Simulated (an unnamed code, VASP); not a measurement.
# Two plane-wave programs on MgIF

```
CELL_PARAMETERS angstrom
3.71364 0.00000 0.00000
-1.85682 3.21611 0.00000
0.00000 0.00000 29.25550
ATOMIC_POSITIONS crystal
Mg 0.00000 0.00000 0.31949
F 0.33333 0.66667 0.34609
I 0.66667 0.33333 0.25732
```

Alike in both runs: task single point; functional PBE; k mesh 12 × 12 × 1; occupations fermi-dirac, width 0.02 eV; no spin polarisation.

|  | VASP | unnamed code |
| --- | --- | --- |
| version | VASP 6.6.1 | unnamed code |
| potentials or method | VASP PAW PBE potentials, release 64 (Mg, F, I) | plane waves, PAW |
| plane-wave cutoff (eV) | 520 | 420 |
| valence electrons in the cell | 16 | 34 |

|  | VASP | unnamed code | unnamed code less VASP |
| --- | --- | --- | --- |
| gap on the k mesh at the Fermi level (eV) | 1.48 | 1.50 | +0.027 |
| rms of the force components (eV/Å) | 0.057 | 0.062 | +0.0057 |

Atom by atom the forces differ by 0.006 eV/Å (rms over components). With one functional, cell and mesh, what is left measures potentials, basis and numerics. VASP's potentials hold 16 valence electrons a cell and the unnamed code's 34, so a difference there can come from the potentials and not from the codes.

Neither program's run includes spin-orbit coupling.

Time and hardware:

|  | VASP | unnamed code |
| --- | --- | --- |
| wall time | not given | 2.5 s |
| run on | 1 core | 4 threads |
| processor | AMD EPYC 9R45 (Zen 5) | AMD EPYC 9R45 (Zen 5) |
| launch command | `mpirun -np 1 vasp_std > vasp.out` | `dft run input.yaml --threads 4 --pin off --max-ram 5529MiB --backend cpu --events-out ev --progress --plain --runs-dir out` |

Each time is that of a single run on a host shared with other jobs, which can slow it. A run may also have computed things that aren't shown. The unnamed code was a development build. These times show the scale of the cost.
